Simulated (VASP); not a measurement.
Write the native input for VASP 6.6.1 that does the following.

```yaml
Task: single point
Functional: PBE
Dispersion: D3(BJ)
Potentials_or_basis: VASP PAW PBE potentials, release 64 (Se, W_sv)
Cutoff: 520 eV
k_mesh: 9 × 9 × 1
Occupations: gaussian, width 0.02 eV
Spin: no spin polarisation
Dipole_correction: yes
Further_INCAR_settings: ALGO = Normal; EDIFF = 1e-07; NBANDS = 35
```

The structure of WSe2 lies in POSCAR:

```
WSe2
1.0
    3.2820000000      0.0000000000      0.0000000000
   -1.6410000000      2.8422953752      0.0000000000
    0.0000000000      0.0000000000     43.4599999996
Se W
4 2
Direct
    0.6666666667      0.3333333333      0.2077112612
    0.6666666667      0.3333333333      0.2852475576
    0.3333333333      0.6666666667      0.3551113932
    0.3333333333      0.6666666667      0.4326476896
    0.3333333333      0.6666666667      0.2464869584
    0.6666666667      0.3333333333      0.3938719924
```

These files were run (other wordings do the same):

INCAR

```
ALGO = Normal ; DIPOL = 0.5 0.5 0.320
EDIFF = 1E-7 ; ENCUT = 520
GGA = PE ; IDIPOL = 3
ISIF = 2 ; ISMEAR = 0
IVDW = 12 ; LASPH = T
LCHARG = F ; LDIPOL = T
LREAL = F ; LWAVE = F
NBANDS = 35 ; NELM = 100
PREC = Accurate ; SIGMA = 0.02
```

KPOINTS

```
k-points
0
Gamma
  9 9 1
```

Potentials or basis: VASP PAW PBE potentials, release 64 (Se, W_sv).

Run with:

```bash
$ cat potpaw_PBE.64/Se/POTCAR potpaw_PBE.64/W_sv/POTCAR > POTCAR
$ mpirun -np 1 vasp_std > vasp.out
```

It gave:

* Largest force: 0.047 eV/Å
* Band gap on the k mesh: 1.37 eV (least direct gap 1.62 eV)
* Dispersion energy per atom: -0.403 eV

Caveat: spin-orbit coupling is left out, which moves the levels of the heavy elements.

Run time: 3.1 min on 1 thread of Intel(R) Xeon(R) Platinum 8488C (Sapphire Rapids), with other jobs on the host, peak memory 0.52 GiB.
